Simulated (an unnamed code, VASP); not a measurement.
# LaAs in VASP and in the unnamed code

```
CELL_PARAMETERS angstrom
0.06103 3.01336 3.03455
3.04276 -0.03338 3.12896
3.07598 3.14099 -0.06659
ATOMIC_POSITIONS crystal
La 0.48800 0.50573 0.52213
As 0.02396 0.98664 0.98173
```

Alike in both runs: task single point; functional LDA; k mesh 6 × 6 × 6; occupations fermi-dirac, width 0.1 eV; no spin polarisation.

|  | VASP | unnamed code |
| --- | --- | --- |
| version | VASP 6.6.1 | unnamed code |
| potentials or method | VASP PAW LDA potentials, release 64 (La, As), cutoff 520 eV | plane waves, PAW |
| valence electrons in the cell | 16 | 26 |

|  | VASP | unnamed code | unnamed code less VASP |
| --- | --- | --- | --- |
| pressure (GPa) | -2.3 | -2.4 | -0.09 |
| traceless stress, the component that is largest in VASP (GPa) | 3.75 | 3.72 | -0.023 |
| rms of the force components (eV/Å) | 0.443 | 0.439 | -0.0046 |

LDA's correlation is that of Perdew and Zunger in VASP and of Perdew and Wang (1992) in the unnamed code. Atom by atom the forces differ by 0.005 eV/Å (rms over components). VASP's potentials hold 16 valence electrons a cell and the unnamed code's 26, so a difference there can come from the potentials and not from the codes. The unnamed code's warnings: stress scf threshold loose.

Spin-orbit coupling is off throughout.
